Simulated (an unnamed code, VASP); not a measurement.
## CsSe in VASP and in the unnamed code

```
CELL_PARAMETERS angstrom
4.77857 0.00000 0.00000
-2.38929 4.13837 0.00000
0.00000 0.00000 9.74506
ATOMIC_POSITIONS crystal
Cs 0.00000 0.00000 0.41032
Cs 0.00000 0.00000 0.91032
Se 0.66667 0.33333 0.16033
Se 0.33333 0.66667 0.66033
```

Alike in both runs: functional PBE; k mesh 6 × 6 × 4; occupations gaussian, width 0.1 eV; no spin polarisation.

The unnamed code relaxed the structure, and its values are those at the end. VASP's run is a single point on that final structure, the one shown.

|  | VASP | unnamed code |
| --- | --- | --- |
| version | VASP 6.6.1 | unnamed code |
| potentials or method | VASP PAW PBE potentials, release 64 (Cs_sv, Se) | scalar-relativistic, plane waves, PAW |
| plane-wave cutoff (eV) | 520 | 420 |
| valence electrons in the cell | 30 | 50 |

|  | VASP | unnamed code | unnamed code less VASP |
| --- | --- | --- | --- |
| gap on the k mesh at the Fermi level (eV) | none | none | - |
| pressure (GPa) | 0.0 | 0.0 | -0.03 |

A gap of «none» marks a metal or a gap that the smearing closes. VASP's potentials hold 30 valence electrons a cell and the unnamed code's 50, so a difference there can come from the potentials and not from the codes.

Neither program's run includes spin-orbit coupling.

Cost of the runs:

- unnamed code: 188 s of wall time on 1 thread of an Arm Neoverse V1, started by `dft run input.yaml --threads 1 --pin off --max-ram 2560MiB --backend cpu --events-out ev --progress --plain --runs-dir out`.

Each time is that of a single run on a shared host, so it is rough. The unnamed code's time covers its whole relaxation, of 13 steps. The unnamed code was a development build.
